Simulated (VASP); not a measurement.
**Al: single point with r2SCAN**

Crystal: Al.

```
CELL_PARAMETERS angstrom
0.00000 2.02481 2.02481
2.02481 0.00000 2.02481
2.02481 2.02481 0.00000
ATOMIC_POSITIONS crystal
Al 0.00000 0.00000 0.00000
```

```yaml
Program: VASP 6.6.1
Task: single point
Functional: r2SCAN
Potentials_or_basis: VASP PAW PBE potentials, release 64 (Al)
Cutoff: 550 eV
k_mesh: 18 × 18 × 18
Occupations: gaussian, width 0.1 eV
Spin: no spin polarisation
```

| Property | Result |
| --- | --- |
| Pressure | -3.9 GPa |
| Band gap on the k mesh | zero (an odd number of electrons rules out a gap without spin polarisation) |

Levels at points of the mesh, in eV from the Fermi level:
```csv
k point,band 1,band 2,band 3,band 4,band 5,band 6
"(0.00, 0.00, 0.00)",-11.79,13.29,13.29,13.29,15.13,15.13
"(0.50, 0.00, 0.00)",-4.97,-4.53,12.05,12.05,12.24,12.24
"(0.50, 0.50, 0.00)",-3.15,-1.65,5.46,5.97,5.97,9.84
```

It took 55 s on 1 thread of Intel(R) Xeon(R) Processor (Emerald Rapids), on a shared host, peak memory 0.15 GiB.

Caveat: the cell stands under tension; the PAW data sets were made with another functional, which shifts forces and pressure a little.
